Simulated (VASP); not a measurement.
**TiSi: single point with PBEsol**

The system is TiSi.

```
Ti Si
1.0
     0.00000    3.60569    0.00000
    -3.79316    0.00000    0.00000
     0.00000    0.00000    4.13199
Ti Si
2 2
Direct
  0.02273 0.98716 0.02718
  0.47727 0.01284 0.57429
  0.97405 0.48161 0.50632
  0.52595 0.51839 0.09521
```

| Quantity | Value |
| --- | --- |
| Program | VASP 6.6.1 |
| Task | single point |
| Functional | PBEsol |
| Potentials or basis | VASP PAW PBE potentials, release 64 (Ti_sv, Si) |
| Cutoff | 500 eV |
| k mesh | 10 × 10 × 8 |
| Occupations | gaussian, width 0.15 eV |
| Spin | no spin polarisation |

```json
{
 "Pressure": "3.2 GPa",
 "Largest force": "1.812 eV/Å",
 "Band gap on the k mesh": "zero (bands 16 and 17 overlap by 1.12 eV)"
}
```

Forces on the atoms (eV/Å):
```
Ti  -1.043 -0.904  1.175
Ti   1.043  0.904 -1.174
Si  -0.937  0.826  0.923
Si   0.937 -0.826 -0.924
```

Stress tensor (GPa, compression positive):
```
-1.68 -0.18  1.92
-0.18  5.74  1.05
 1.92  1.05  5.61
```

Levels at points of the mesh, in eV from the Fermi level:
```csv
k point,band 14,band 15,band 16,band 17,band 18,band 19
"(0.00, 0.00, 0.00)",-2.18,-1.49,-0.84,-0.59,-0.38,1.75
"(0.50, 0.00, 0.00)",-2.13,-1.98,-1.56,0.20,0.70,1.47
"(0.00, 0.50, 0.00)",-2.93,-0.94,0.38,0.47,1.44,2.22
"(0.50, 0.50, 0.00)",-2.78,-0.19,0.13,0.18,0.46,1.23
"(0.00, 0.00, 0.50)",-1.74,-1.12,-0.19,0.25,0.41,0.65
"(0.50, 0.00, 0.50)",-2.93,-0.84,-0.76,1.48,1.81,2.20
"(0.00, 0.50, 0.50)",-1.72,-0.10,0.47,0.70,1.12,1.15
"(0.50, 0.50, 0.50)",-2.61,-1.58,-1.02,1.35,1.41,1.65
```

Run time: 7.5 min on 1 thread of Oxide Virtual Turin-like Processor, on a shared host, peak memory 0.47 GiB.

Caveat: the stress differs along the axes, from -2 to 6 GPa; the PAW data sets were made with another functional, which shifts forces and pressure a little.
